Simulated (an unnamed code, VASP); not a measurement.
One calculation of P, two programs

```
CELL_PARAMETERS angstrom
3.27281 0.00000 0.00000
-1.63641 2.83434 0.00000
0.00000 0.00000 26.15188
ATOMIC_POSITIONS crystal
P 0.33333 0.66667 0.32411
P 0.66667 0.33333 0.37090
```

Alike in both runs: task single point; functional r2SCAN; k mesh 12 × 12 × 1; no spin polarisation.

|  | VASP | unnamed code |
| --- | --- | --- |
| version | VASP 6.6.1 | unnamed code |
| potentials or method | VASP PAW PBE potentials, release 64 (P) | plane waves, PAW |
| plane-wave cutoff (eV) | 520 | 500 |
| occupations | gaussian, width 0.01 eV | fixed |
| valence electrons in the cell | 10 | 10 |

VASP gave:

| Item | Value |
| --- | --- |
| gap on the k mesh at the Fermi level (eV) | 2.20 |
| rms of the force components (eV/Å) | 0.084 |

Problem. Estimate the unnamed code's values.

Solution. gap on the k mesh at the Fermi level (eV): 2.16; rms of the force components (eV/Å): 0.000.

VASP's potentials were made for PBE, not for r2SCAN. Atom by atom the forces differ by 0.084 eV/Å (rms over components).

Cost of the runs:

|  | VASP | unnamed code |
| --- | --- | --- |
| wall time | not given | 4.2 s |
| run on | 1 core | 2 threads |
| processor | Intel Xeon 6975P-C (Granite Rapids) | AMD EPYC 7R13 (Zen 3) |
| launch command | `mpirun -np 1 vasp_std > vasp.out` | `dft run input.yaml --threads 2 --pin off --max-ram 20275MiB --backend cpu --events-out ev --progress --plain --runs-dir out` |

Each run was timed once on a host shared with other jobs, which can slow it. A time includes anything else that the run computed. The unnamed code was a development build.
